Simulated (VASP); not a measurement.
Write the native input for VASP 6.6.1 that does the following.

```yaml
Task: single point
Functional: PBEsol
Potentials_or_basis: VASP PAW PBE potentials, release 64 (Fe, Ni)
Cutoff: 520 eV
k_mesh: 16 × 16 × 16
Occupations: gaussian, width 0.1 eV
Spin: no spin polarisation
Dipole_correction: no
Further_INCAR_settings: ALGO = Fast; EDIFF = 1e-07; NBANDS = 27
```

The structure of FeNi3 lies in POSCAR:

```
FeNi3
1.0
   -1.7669790000      1.7669790000      3.5395920000
    1.7669790000     -1.7669790000      3.5395920000
    1.7669790000      1.7669790000     -3.5395920000
Fe Ni
1 3
Direct
    0.0000000000      0.0000000000      0.0000000000
    0.5000000000      0.5000000000      0.0000000000
    0.7500000000      0.2500000000      0.5000000000
    0.2500000000      0.7500000000      0.5000000000
```

One way to write it, as run:

INCAR

```
  ALGO = Fast
  EDIFF = 1E-7
  ENCUT = 520
  GGA = PS
  ISIF = 2
  ISMEAR = 0
  LASPH = T
  LCHARG = F
  LREAL = F
  LWAVE = F
  NBANDS = 27
  NELM = 80
  PREC = Accurate
  SIGMA = 0.1
```

KPOINTS

```
k-points
0
Gamma
  16 16 16
```

Potentials or basis: VASP PAW PBE potentials, release 64 (Fe, Ni).

Launch:

```bash
$ cat potpaw_PBE.64/Fe/POTCAR potpaw_PBE.64/Ni/POTCAR > POTCAR
$ mpirun -np 1 vasp_std > vasp.out
```

It gave:

- Pressure: -16.6 GPa
- Band gap on the k mesh: zero (bands 19 and 20 overlap by 0.64 eV)

Caveat: the cell stands under tension; the PAW data sets were made with another functional, which shifts forces and pressure a little; the run has no spin polarisation.

Wall time 5.2 min on 1 thread of AMD EPYC 9R45 96-Core Processor (Zen 5), with other jobs on the host, peak memory 0.44 GiB.
